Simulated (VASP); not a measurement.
PtSe2: single point with PBE

PtSe2:

```
Pt Se
1.0
     3.72866    0.00000    0.00000
    -1.86433    3.22911    0.00000
     0.00000    0.00000    5.27703
Pt Se
1 2
Direct
  0.00000 0.00000 0.00000
  0.33333 0.66667 0.24622
  0.66667 0.33333 0.75378
```

- Program: VASP 6.6.1
- Task: single point
- Functional: PBE
- Potentials or basis: VASP PAW PBE potentials, release 64 (Pt, Se)
- Cutoff: 500 eV
- k mesh: 6 × 6 × 4
- Occupations: methfessel-paxton, width 0.2 eV
- Spin: no spin polarisation
- Dipole correction: no
- Further INCAR settings: ALGO = Normal; EDIFF = 1e-06; NBANDS = 18

```
Pressure               : 3.8 GPa
Largest force          : 0.179 eV/Å
Band gap on the k mesh : zero (bands 11 and 12 overlap by 0.15 eV)
```

Forces on the atoms (eV/Å):
```
Pt   0.000  0.000  0.000
Se   0.000  0.000  0.179
Se   0.000  0.000 -0.179
```

Stress tensor (GPa, compression positive):
```
4.36 0.00 0.00
0.00 4.36 0.00
0.00 0.00 2.54
```

Levels at points of the mesh, in eV from the Fermi level:
```tsv
k point	band 8	band 9	band 10	band 11	band 12	band 13	band 14	band 15
(0.00, 0.00, 0.00)	-2.57	-0.99	-0.99	0.21	1.54	1.54	3.87	4.04
(0.50, 0.00, 0.00)	-3.36	-3.29	-3.25	-2.91	0.73	2.18	4.64	5.70
(0.00, 0.00, 0.50)	-2.86	-1.77	-1.33	-1.33	2.19	2.19	4.78	6.10
(0.50, 0.00, 0.50)	-3.37	-3.10	-2.71	-1.50	1.09	1.50	4.26	4.81
```

Run time: 23 s on 1 thread of Intel Xeon 8481C (shared host), peak memory 0.19 GiB.

Caveat: the cell stands under pressure; spin-orbit coupling is left out, which moves the levels of the heavy elements.
